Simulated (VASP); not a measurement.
# NbB17N18 (a cell with a defect) in VASP: further runs, part 3 of 3

VASP 6.6.1. The steps go on from the part before.

### Step 4. Single point, PBE, collinear spin

INCAR

```
SYSTEM = NbB17N18
PREC = Accurate ; ENCUT = 520
EDIFF = 1E-6 ; ISMEAR = -1
SIGMA = 0.01 ; LREAL = Auto
LASPH = .True. ; NELM = 200
ALGO = Normal ; ISIF = 2
LWAVE = .False. ; LCHARG = .False.
ISPIN = 2 ; MAGMOM = 0.01 0.01 0.01 0.01 0.01 0 0.01 0.01 0.03 0.01 0.01 0.01 0 0.01 0.01 0.01 0.01 0.01 0 0 0 0 -0.01 0.02 0 -0.01 -0.01 0 0 0 0 0.02 0 0 0 0.62
LORBIT = 11 ; NUPDOWN = 2.0
LMAXMIX = 4 ; GGA = PE
NBANDS = 105 ; GGA_COMPAT = .False.
```

KPOINTS

```
regular mesh
0
Gamma
  1 1 1
  0 0 0
```

POSCAR

```
NbB17N18
1.0
    7.4650312844      0.0000000000      0.0000000000
   -3.7325156422      6.4649067324      0.0000000000
    0.0000000000      0.0000000000      6.4954828762
B N Nb
17 18 1
Direct
    0.1541524664      0.1625065103      0.2470176068
    0.1739255013      0.1686359090      0.7741453624
    0.1546800725      0.4973587326      0.2461282103
    0.1761767021      0.5054420123      0.7355115049
    0.1556301142      0.8300001668      0.2506447274
    0.1752145421      0.8360498191      0.7692382444
    0.4867321395      0.1613402772      0.2539714104
    0.5037514062      0.1639891357      0.7934926585
    0.4867977533      0.4981874819      0.2214741856
    0.4882240082      0.8308051322      0.2441413621
    0.5059144945      0.8348541253      0.7333900628
    0.8218916612      0.1638469070      0.2520099300
    0.8409230920      0.1703308615      0.7494805612
    0.8241052734      0.4987603894      0.2554485486
    0.8468812752      0.5075024624      0.7884620716
    0.8232327064      0.8315641024      0.2440604612
    0.8428771013      0.8378420772      0.7674141314
    0.0637376483      0.2813958565      0.7488746681
    0.2653423690      0.0520157173      0.2525797515
    0.0672750406      0.6142470045      0.7709720282
    0.2647214888      0.3852270496      0.2393535225
    0.0643786420      0.9474035419      0.7627386176
    0.2661702059      0.7193625653      0.2446043759
    0.3893350289      0.2685397680      0.8164678661
    0.5991760996      0.0529533865      0.2537872068
    0.3901839156      0.6200866322      0.6827610654
    0.5987375416      0.3868473997      0.2537315193
    0.3972233571      0.9437378586      0.7716608956
    0.6005294785      0.7207498697      0.2347513539
    0.7287090920      0.2824198312      0.7680183086
    0.9325079094      0.0532877884      0.2473096775
    0.7427933776      0.6220471466      0.8041023326
    0.9325387671      0.3863557210      0.2557346937
    0.7300685904      0.9477755861      0.7434292356
    0.9337578809      0.7203813497      0.2512773518
    0.5327468025      0.4680929372      0.5860757807
```

Potentials or basis: VASP PAW PBE potentials, release 64 (B, N, Nb_sv).

On the command line:

```bash
cat potpaw_PBE.64/B/POTCAR potpaw_PBE.64/N/POTCAR potpaw_PBE.64/Nb_sv/POTCAR > POTCAR
mpirun -np 1 vasp_gam > vasp.out
```

OUTCAR:

```text
SYSTEM = NbB17N18
   PREC = Accurate
   ENCUT = 520
   EDIFF = 1E-6
   ISMEAR = -1
   LREAL = Auto
   LASPH = .True.
   NELM = 200
   ISIF = 2
   ISPIN = 2
   LORBIT = 11
   NUPDOWN = 2.0
   GGA = PE

 ion  position               nearest neighbor table
   1  0.154  0.163  0.247-  31 1.43  19 1.43  21 1.44
   2  0.174  0.169  0.774-  24 1.42  22 1.43  18 1.45
   3  0.155  0.497  0.246-  23 1.44  21 1.44  33 1.44
   4  0.176  0.505  0.736-  20 1.43  26 1.43  18 1.45
   5  0.156  0.830  0.251-  23 1.43  35 1.43  19 1.44
   6  0.175  0.836  0.769-  20 1.43  28 1.44  22 1.44
   7  0.487  0.161  0.254-  25 1.43  19 1.43  27 1.46
   8  0.504  0.164  0.793-  24 1.42  28 1.43  30 1.46  36 2.55
   9  0.487  0.498  0.221-  21 1.44  29 1.44  27 1.46  36 2.42
  10  0.488  0.831  0.244-  23 1.44  25 1.44  29 1.44
  11  0.506  0.835  0.733-  26 1.43  28 1.43  34 1.45
  12  0.822  0.164  0.252-  31 1.43  33 1.44  25 1.44
  13  0.841  0.170  0.749-  34 1.44  18 1.44  30 1.46
  14  0.824  0.499  0.255-  33 1.43  35 1.43  27 1.46
  15  0.847  0.508  0.788-  32 1.42  20 1.43  30 1.46  36 2.57
  16  0.823  0.832  0.244-  31 1.43  35 1.43  29 1.44
  17  0.843  0.838  0.767-  32 1.42  22 1.43  34 1.45
  18  0.064  0.281  0.749-  13 1.44   2 1.45   4 1.45
[... 469 lines left out ...]
 -----------------------------------------------------------------------------
  energy-cutoff  :      520.00
  volume of cell :      313.48
      direct lattice vectors                 reciprocal lattice vectors
     7.465031284  0.000000000  0.000000000     0.133957911  0.077340636  0.000000000
    -3.732515642  6.464906732  0.000000000     0.000000000  0.154681273  0.000000000
     0.000000000  0.000000000  6.495482876     0.000000000  0.000000000  0.153953142

 POSITION                                       TOTAL-FORCE (eV/Angst)
 -----------------------------------------------------------------------------------
      0.54419      1.05059      1.60450        -0.078799      0.021177     -0.022887
      0.66892      1.09022      5.02845        -0.123111     -0.208181     -0.030734
     -0.70171      3.21538      1.59872        -0.179199      0.176144      0.022512
     -0.57141      3.26764      4.77750         0.037391     -0.181088     -0.164233
     -1.93620      5.36587      1.62806        -0.062961      0.065703     -0.070801
     -1.81259      5.40498      4.99657         0.049396      0.007250      0.155450
[... 28 lines left out ...]
      4.28170      4.65720      1.63217        -0.065947     -0.085719      0.135748
      2.22981      3.02618      3.80685         0.042141      0.064512      0.998551
 -----------------------------------------------------------------------------------
    total drift:                                0.002930     -0.002250     -0.003098

  FREE ENERGIE OF THE ION-ELECTRON SYSTEM (eV)
  ---------------------------------------------------
  free  energy   TOTEN  =      -310.8706149694 eV

  energy  without entropy=     -310.8706149694  energy(sigma->0) =     -310.87061497

 total charge

# of ion       s       p       d       tot
------------------------------------------
    1        0.741   1.468   0.000   2.209
    2        0.744   1.479   0.000   2.223
    3        0.740   1.465   0.000   2.205
    4        0.746   1.468   0.000   2.214
    5        0.742   1.476   0.000   2.218
    6        0.744   1.471   0.000   2.215
[... 28 lines left out ...]
   35        1.221   2.835   0.000   4.056
   36        2.182   6.015   2.599  10.795
--------------------------------------------------
tot         36.815  81.584   2.599 120.998

 magnetization (x)

# of ion       s       p       d       tot
------------------------------------------
    1        0.001   0.015   0.000   0.016
    2        0.004   0.021   0.000   0.025
    3        0.001   0.019   0.000   0.020
    4        0.004   0.013   0.000   0.017
    5        0.002   0.019   0.000   0.021
    6        0.000   0.001   0.000   0.001
[... 28 lines left out ...]
   35        0.001  -0.000   0.000   0.001
   36        0.010   0.008   0.973   0.991
--------------------------------------------------
tot          0.049   0.320   0.973   1.342
```

Run time: 2.8 min. Hardware: 1 thread of Intel Xeon 8481C, shared host; peak memory 0.49 GiB.

Results:

```
Free energy                                           : -310.8706 eV
Pressure                                              : 11.9 GPa
Largest force                                         : 1.002 eV/Å
Net moment                                            : 2.00 μB per cell
Site moments                                          : B +0.02, +0.03, +0.00, +0.06 (each value once); N +0.01, +0.00, -0.00, -0.01, +0.02 (each value once); Nb +0.99 μB
Valence electrons inside the program's atomic spheres : B 2.21, 2.22, 2.20, 2.18, 2.23 (each value once); N 4.03, 4.06, 4.04, 3.97, 4.05, 3.98, 4.00 (each value once); Nb 10.79
```

Forces on the atoms (eV/Å):
```
B   -0.079  0.021 -0.023
B   -0.123 -0.208 -0.031
B   -0.179  0.176  0.023
B    0.037 -0.181 -0.164
B   -0.063  0.066 -0.071
B    0.049  0.007  0.155
B   -0.085 -0.035  0.197
B    0.229 -0.116 -0.181
B   -0.143  0.100 -0.196
B   -0.255  0.057  0.008
B    0.128  0.070 -0.190
B   -0.208  0.071 -0.044
B    0.130 -0.076  0.078
B   -0.009  0.114  0.089
B    0.242 -0.138 -0.125
B   -0.043  0.067 -0.024
B    0.135  0.204 -0.002
N    0.106  0.144 -0.021
N    0.067  0.077  0.083
N   -0.177  0.126  0.181
N    0.250  0.036 -0.021
N   -0.099  0.049  0.455
N    0.210 -0.082  0.008
N    0.071 -0.037 -0.524
N    0.199  0.027  0.022
N    0.029 -0.069 -0.691
N   -0.069  0.073  0.220
N   -0.223  0.039  0.242
N    0.076 -0.229 -0.026
N   -0.338  0.115  0.000
N    0.155 -0.091 -0.026
N   -0.002 -0.065 -0.596
N    0.104 -0.114  0.048
N   -0.101 -0.176  0.012
N   -0.066 -0.086  0.136
Nb   0.042  0.065  0.999
```

Stress tensor (GPa, compression positive):
```
13.42  1.55  0.59
 1.55 14.95 -0.43
 0.59 -0.43  7.23
```

Caveat: the k points lie up to 0.97 Å⁻¹ apart, too coarse for converged energies, forces and pressures; the moment is held away from its start; the total moment is fixed, so each spin has its own Fermi level and the state may be an excited one.

### Step 5. Single point, PBE

INCAR

```
ALGO = Normal
EDIFF = 1E-6
ENCUT = 520
GGA = PE
GGA_COMPAT = False
ISIF = 2
ISMEAR = -1
LASPH = True
LCHARG = True
LELF = True
LREAL = Auto
LVHAR = True
LWAVE = False
NBANDS = 101
NELECT = 152.0
NELM = 120
PREC = Accurate
SIGMA = 0.01
```

KPOINTS

```
k-points
0
Gamma
  1 1 1
```

POSCAR

```
NbB17N18
1.0
    7.4650312844      0.0000000000      0.0000000000
   -3.7325156422      6.4649067324      0.0000000000
    0.0000000000      0.0000000000      6.4954828762
B N Nb
17 18 1
Direct
    0.1122985945      0.2225351003      0.2559992021
    0.2128957270      0.1053179912      0.7378206668
    0.1142180179      0.5572603625      0.2507741197
    0.2116693429      0.4417833162      0.7397817933
    0.1138826456      0.8892456551      0.2506744623
    0.2184769125      0.7763800408      0.7281130823
    0.4439490264      0.2177691623      0.2671793862
    0.5526537638      0.1046758191      0.7203922860
    0.4441954350      0.5589967909      0.2660130236
    0.4458580888      0.8888796947      0.2507027691
    0.5527822625      0.7826766624      0.7394126694
    0.7807506285      0.2224626885      0.2526019516
    0.8851311177      0.1096835923      0.7400709603
    0.7854802515      0.5593263613      0.2663853236
    0.8899783416      0.4419802700      0.7182763919
    0.7804518351      0.8907140594      0.2555234969
    0.8898914419      0.7821482513      0.7353495344
    0.1074507061      0.2207372161      0.7442951709
    0.2240072068      0.1121639148      0.2569719831
    0.1082548007      0.5544825523      0.7197825744
    0.2241016022      0.4455176497      0.2580397245
    0.1081077337      0.8868854459      0.7426461661
    0.2242292306      0.7790511072      0.2464680369
    0.4350740918      0.2072276127      0.7313537276
    0.5576750025      0.1124297488      0.2533926593
    0.4315199447      0.5627741998      0.7712043949
    0.5576727521      0.4454368250      0.2546581686
    0.4402830877      0.8864571020      0.7207016194
    0.5575491912      0.7790428588      0.2569123921
    0.7744187656      0.2203010824      0.7301855934
    0.8907807292      0.1122016495      0.2509498759
    0.7873815383      0.5598027141      0.7265244484
    0.8909512227      0.4456566170      0.2524665867
    0.7739787321      0.8870608859      0.7431605278
    0.8909599695      0.7792475992      0.2565013877
    0.5596971081      0.4386857429      0.9067051507
```

On the command line:

```bash
cat potpaw_PBE.64/B/POTCAR potpaw_PBE.64/N/POTCAR potpaw_PBE.64/Nb_sv/POTCAR > POTCAR
mpirun -np 1 vasp_gam > vasp.out
```

It took 57 s on 1 thread of Intel Xeon 8481C, shared host; peak memory 0.36 GiB.

It converged, with:

```
Free energy   : -322.4712 eV
Largest force : 0.883 eV/Å
```

Forces in eV/Å, atoms in the order of the input:
```
B   -0.156  0.158  0.019
B    0.221 -0.123  0.016
B   -0.168  0.164  0.069
B    0.284  0.081  0.126
B   -0.135  0.088  0.061
B    0.016 -0.028 -0.239
B   -0.136 -0.008 -0.075
B    0.118 -0.037  0.097
B   -0.275  0.153 -0.040
B   -0.224  0.138  0.078
B    0.060 -0.278  0.116
B   -0.189  0.130  0.017
B    0.160 -0.127 -0.090
B   -0.064  0.115 -0.087
B    0.098 -0.079  0.107
B   -0.203  0.083  0.003
B    0.178 -0.172  0.002
N    0.058  0.036 -0.075
N    0.157 -0.082 -0.003
N   -0.158  0.057 -0.277
N    0.163 -0.158  0.027
N   -0.138  0.108 -0.654
N    0.182 -0.148 -0.088
N   -0.405 -0.161  0.768
N    0.174 -0.128 -0.009
N   -0.306  0.233  0.321
N    0.154 -0.079  0.089
N   -0.102  0.119 -0.276
N    0.223 -0.106  0.042
N   -0.239  0.160 -0.136
N    0.176 -0.094 -0.062
N   -0.002  0.485  0.733
N    0.131 -0.150  0.004
N   -0.004 -0.032 -0.068
N    0.162 -0.138  0.002
Nb   0.188 -0.180 -0.518
```

Levels at points of the mesh, in eV from the Fermi level:
```csv
k point,band 72,band 73,band 74,band 75,band 76,band 77,band 78,band 79,band 80,band 81
"(0.00, 0.00, 0.00)",-1.40,-0.86,-0.80,-0.36,-0.32,1.86,1.93,3.32,3.87,4.26
```

Caveat: the k points lie up to 0.97 Å⁻¹ apart, too coarse for converged energies, forces and pressures; the cell carries a net charge on a neutralising background, which shifts energy and pressure; the cell is charged against a uniform background, so pressure and absolute levels hang on convention.
